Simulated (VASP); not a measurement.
Input of a VASP 6.6.1 run:

Contents of INCAR:

```
PREC = Accurate ; ENCUT = 600
EDIFF = 1E-7 ; ISMEAR = 0
SIGMA = 0.1 ; LREAL = F
LASPH = T ; NELM = 200
ALGO = Normal ; ISIF = 3
LWAVE = F ; LCHARG = F
ISPIN = 2 ; MAGMOM = 0 0.27
LORBIT = 11 ; LMAXMIX = 4
GGA = PS ; IBRION = 2
NSW = 80 ; EDIFFG = -0.01
GGA_COMPAT = F ; NELMIN = 4
```

File KPOINTS:

```
regular mesh
0
Gamma
  14 14 14
```

The input POSCAR:

```
TiCo
1.0
    2.9352022524      0.0000000000      0.0000000000
    0.0000000000      2.9352022524      0.0000000000
    0.0000000000      0.0000000000      2.9352022524
Ti Co
1 1
Direct
    0.5000000000      0.5000000000      0.5000000000
    0.0000000000      0.0000000000      0.0000000000
```

Potentials or basis: VASP PAW PBE potentials, release 64 (Ti_sv, Co).

Launch:

```bash
$ cat potpaw_PBE.64/Ti_sv/POTCAR potpaw_PBE.64/Co/POTCAR > POTCAR
$ mpirun -np 1 vasp_std > vasp.out
```

(1) What does it give for the net moment?

(2) What does it give for the site moments?

## Answers

(1) 0.57 μB per cell.

(2) Ti -0.01; Co +0.60 μB.

Caveat: the relaxation stopped at its first step, so nothing moved.

Time and hardware: the PBEsol cell relaxation behind this (2 atoms in its input) took 2.5 min on one MPI rank of virtual AMD Turin. The host was shared with other jobs, which can slow a run.
